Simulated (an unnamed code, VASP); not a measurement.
**Two plane-wave programs on In3PS3**

Contents of INCAR:

```
SYSTEM = In3PS3
ALGO     = Normal         ! electronic algorithm
EDIFF    = 1E-6           ! SCF threshold, eV
EDIFFG   = -0.01          ! ionic threshold
ENCUT    = 600            ! plane-wave cutoff, eV
GGA      = PE             ! functional
IBRION   = 2              ! ionic algorithm
ISIF     = 3              ! what is computed and relaxed
ISMEAR   = 0              ! smearing method
LASPH    = .TRUE.         ! aspherical terms in the spheres
LCHARG   = .FALSE.        ! write CHGCAR
LREAL    = .FALSE.        ! projectors in reciprocal space
LWAVE    = .FALSE.        ! write WAVECAR
NELM     = 80             ! most SCF steps
NSW      = 100            ! ionic steps
PREC     = Accurate       ! precision mode
SIGMA    = 0.1            ! smearing width, eV
```

Contents of KPOINTS:

```
k-points
0
G
  6 6 8
  0 0 0
```

The input POSCAR:

```
In3PS3
1.0
    5.7967622442      0.0000000000      0.0000000000
   -2.8983811221      5.0201433632      0.0000000000
    0.0000000000      0.0000000000      5.4662928846
In P S
3 1 3
Direct
    0.5000000000      0.0000000000      0.5568724886
    0.0000000000      0.5000000000      0.5568724886
    0.5000000000      0.5000000000      0.5568724886
    0.0000000000      0.0000000000      0.6630450718
    0.5000000000      0.0000000000      0.0637894808
    0.0000000000      0.5000000000      0.0637894808
    0.5000000000      0.5000000000      0.0637894808
```

Input for the unnamed code:

```yaml
crystal:
  lattice:
    - [5.7967622442, 0.0, 0.0]
    - [-2.8983811221, 5.0201433632, 0.0]
    - [0.0, 0.0, 5.4662928846]
  atoms:
    - { symbol: In, position: [0.5, 0.0, 0.5568724886] }
    - { symbol: In, position: [0.0, 0.5, 0.5568724886] }
    - { symbol: In, position: [0.5, 0.5, 0.5568724886] }
    - { symbol: P, position: [0.0, 0.0, 0.6630450718] }
    - { symbol: S, position: [0.5, 0.0, 0.0637894808] }
    - { symbol: S, position: [0.0, 0.5, 0.0637894808] }
    - { symbol: S, position: [0.5, 0.5, 0.0637894808] }
basis:
  ecutwfc: 420
kpoints:
  mp_grid: { grid: [6, 6, 8] }
hamiltonian:
  xc: pbe
scf:
  occupations: { method: gaussian, width: 0.1 }
output:
  forces: true
  stress: true
  eigenvalues: true
  write_density: true
  write_potential: true
  elf: true
  volumetric_format: npy
relax:
  adjacent_minimum: "off"
  f_tol: 0.01
  max_steps: 80
  cell: { stress_tol: 0.05 }
```

Alike in both runs: task relaxation of cell and atoms; functional PBE; k mesh 6 × 6 × 8; occupations gaussian, width 0.1 eV; no spin polarisation.

|  | VASP | unnamed code |
| --- | --- | --- |
| version | VASP 6.6.1 | unnamed code |
| potentials or method | VASP PAW PBE potentials, release 64 (In_d, P, S) | scalar-relativistic, plane waves, PAW |
| plane-wave cutoff (eV) | 600 | 420 |
| valence electrons in the cell | 62 | 62 |

|  | VASP | unnamed code | unnamed code less VASP |
| --- | --- | --- | --- |
| gap on the k mesh at the Fermi level, each at its own relaxed structure (eV) | none | none | - |
| relaxed volume (Å³/atom) | 22.75 | 22.75 | -0.002 |
| relaxed length of the cell vector where the two differ most in proportion (Å) | 5.800 | 5.799 | -0.0005 |

A gap of «none» marks a metal or a gap that the smearing closes.

Run times:

|  | unnamed code | VASP |
| --- | --- | --- |
| wall time | 79 s | not given |
| run on | 1 thread | 1 core |
| processor | Intel Xeon at 2.7 GHz | Intel Xeon 8259CL |
| launch command | `dft run input.yaml --threads 1 --pin off --max-ram 2560MiB --backend cpu --events-out ev --progress --plain --runs-dir out` | `mpirun -np 1 vasp_std > vasp.out` |

Each run was timed once on a shared host, so it is rough. The unnamed code's time covers its whole relaxation, of 4 steps. The unnamed code was a development build. These times show the scale of the cost.
